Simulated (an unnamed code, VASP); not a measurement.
## One calculation of AlGa2As3, two programs

```
Al Ga As
1.0
    -2.02969    2.02969    8.60749
     2.02969   -2.02969    8.60749
     2.02969    2.02969   -8.60749
Al Ga As
1 2 3
Cartesian
  0.0000 0.0000 0.0000
  0.0000 0.0000 11.4748
  0.0000 0.0000 5.7402
  2.0297 0.0000 4.3037
  0.0000 2.0297 7.1829
  0.0000 2.0297 1.4246
```

Alike in both runs: task single point; functional PBE; k mesh 10 × 10 × 10; occupations gaussian, width 0.02 eV; no spin polarisation.

|  | VASP | unnamed code |
| --- | --- | --- |
| version | VASP 6.6.1 | unnamed code |
| potentials or method | VASP PAW PBE potentials, release 64 (Al, Ga_d, As) | scalar-relativistic, plane waves, PAW |
| plane-wave cutoff (eV) | 520 | 420 |
| valence electrons in the cell | 44 | 74 |

```csv
,VASP,unnamed code,unnamed code less VASP
gap on the k mesh at the Fermi level (eV),0.64,0.64,-0.003
least direct gap on the mesh (eV),0.64,0.64,-0.003
pressure (GPa),0.2,0.0,-0.16
```

VASP's potentials hold 44 valence electrons a cell and the unnamed code's 74, so a difference there can come from the potentials and not from the codes.

Cost of the runs:

|  | VASP | unnamed code |
| --- | --- | --- |
| wall time | not given | 187 s |
| run on | 1 core | 1 thread |
| processor | Intel Xeon Platinum 8259CL (Skylake/Cascade Lake) | Intel Xeon 6975P-C (Granite Rapids) |
| launch command | `mpirun -np 1 vasp_std > vasp.out` | `dft run input.yaml --threads 1 --pin off --max-ram 2560MiB --backend cpu --events-out ev --progress --plain --runs-dir out` |

Each run was timed once on a shared host, so it is rough. A time includes anything else that the run computed. The unnamed code was a development build. These times show the scale of the cost.
